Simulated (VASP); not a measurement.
# HfC: single point with r2SCANh

HfC:

```
Hf C
1.0
     2.43943    0.00000    0.00000
     0.00000    4.69500    0.00000
     0.00000    0.00000    2.56227
Hf C
1 1
Direct
  0.00000 0.00000 0.00000
  0.00000 0.50000 0.75000
```

| Property | Result |
| --- | --- |
| Program | VASP 6.6.1 |
| Task | single point |
| Functional | r2SCANh |
| Potentials or basis | VASP PAW PBE potentials, release 64 (Hf_pv, C) |
| Cutoff | 580 eV |
| k mesh | 6 × 3 × 5 |
| Occupations | fermi-dirac, width 0.05 eV |
| Spin | no spin polarisation |

| Quantity | Value |
| --- | --- |
| Pressure | 7.7 GPa |
| Band gap on the k mesh | zero (bands 7 and 8 overlap by 1.68 eV) |

Stress tensor (GPa, compression positive):
```
 56.91   0.00   0.00
  0.00 -56.79   0.00
  0.00   0.00  22.90
```

Levels at points of the mesh, in eV from the Fermi level:
```
           k point  band 3  band 4  band 5  band 6  band 7  band 8  band 9  band 10  band 11  band 12
(0.00, 0.00, 0.00)  -30.74  -13.47   -5.25   -3.37   -2.95    3.77    5.33     5.73     6.92     8.15
(0.50, 0.00, 0.00)  -30.79  -10.01   -4.36   -2.26   -1.38   -0.60    3.93     5.28     6.04     7.81
```

Run time: 11 min on 1 thread of Oxide Virtual Turin-like Processor, with other jobs on the host, peak memory 0.13 GiB.

Caveat: the k points lie up to 0.49 Å⁻¹ apart, too coarse for converged energies and pressures of a metal; the PAW data sets were made with another functional, which shifts forces and pressure a little; spin-orbit coupling is left out, which moves the levels of the heavy elements.
